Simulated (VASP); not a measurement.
Input of a VASP 6.6.1 run:

File POSCAR:

```
Rb2YBiAs6
1.0
    0.0000000000      4.9789900000      4.9789900000
    4.9789900000      0.0000000000      4.9789900000
    4.9789900000      4.9789900000      0.0000000000
Rb Bi Y As
2 1 1 6
Direct
    0.2500000000      0.2500000000      0.2500000000
    0.7500000000      0.7500000000      0.7500000000
    0.0000000000      0.0000000000      0.0000000000
    0.5000000000      0.5000000000      0.5000000000
    0.7540000000      0.2460000000      0.2460000000
    0.2460000000      0.7540000000      0.2460000000
    0.2460000000      0.7540000000      0.7540000000
    0.7540000000      0.2460000000      0.7540000000
    0.2460000000      0.2460000000      0.7540000000
    0.7540000000      0.7540000000      0.2460000000
```

File INCAR.step1:

```
SYSTEM = Rb2YBiAs6
  PREC = Accurate
  ENCUT = 550
  ISMEAR = -1
  SIGMA = 0.1
  LREAL = .False.
  LASPH = .True.
  NELM = 120
  NBANDS = 48
  GGA = PE
  ALGO = Normal
  EDIFF = 1E-5
  LWAVE = .True.
  LCHARG = .False.
  GGA_COMPAT = .False.
```

Contents of INCAR.step2:

```
SYSTEM = Rb2YBiAs6
  PREC = Accurate
  ENCUT = 550
  EDIFF = 1E-6
  ISMEAR = -1
  SIGMA = 0.1
  LREAL = .False.
  LASPH = .True.
  NELM = 120
  ALGO = Normal
  ISIF = 2
  LWAVE = .False.
  LCHARG = .False.
  METAGGA = R2SCAN
  LMIXTAU = .True.
  NBANDS = 48
  ISTART = 1
  GGA_COMPAT = .False.
```

KPOINTS

```
regular mesh
0
Gamma
  6 6 6
  0 0 0
```

Potentials or basis: VASP PAW PBE potentials, release 64 (Rb_sv, Bi_d, Y_sv, As).

Launch:

```sh
$ cat potpaw_PBE.64/Rb_sv/POTCAR potpaw_PBE.64/Bi_d/POTCAR potpaw_PBE.64/Y_sv/POTCAR potpaw_PBE.64/As/POTCAR > POTCAR
$ cp INCAR.step1 INCAR
$ mpirun -np 1 vasp_std > vasp.out
$ cp INCAR.step2 INCAR
$ mpirun -np 1 vasp_std > vasp.out
```

(1) What does it give for the largest force?

(2) Estimate the band gap on the k mesh.

(3) Predict the pressure.

Results:

(1) 1.738 eV/Å.

(2) zero (bands 37 and 38 overlap by 1.67 eV).

(3) 20.2 GPa.

Caveat: the cell stands under pressure; the PAW data sets were made with another functional, which shifts forces and pressure a little; spin-orbit coupling is left out, which moves the levels of the heavy elements.

The r2SCAN single point behind this (10 atoms in its input) took 19 min of wall time on one MPI rank of Intel Xeon 8259CL. The host was shared with other jobs, which can slow a run.
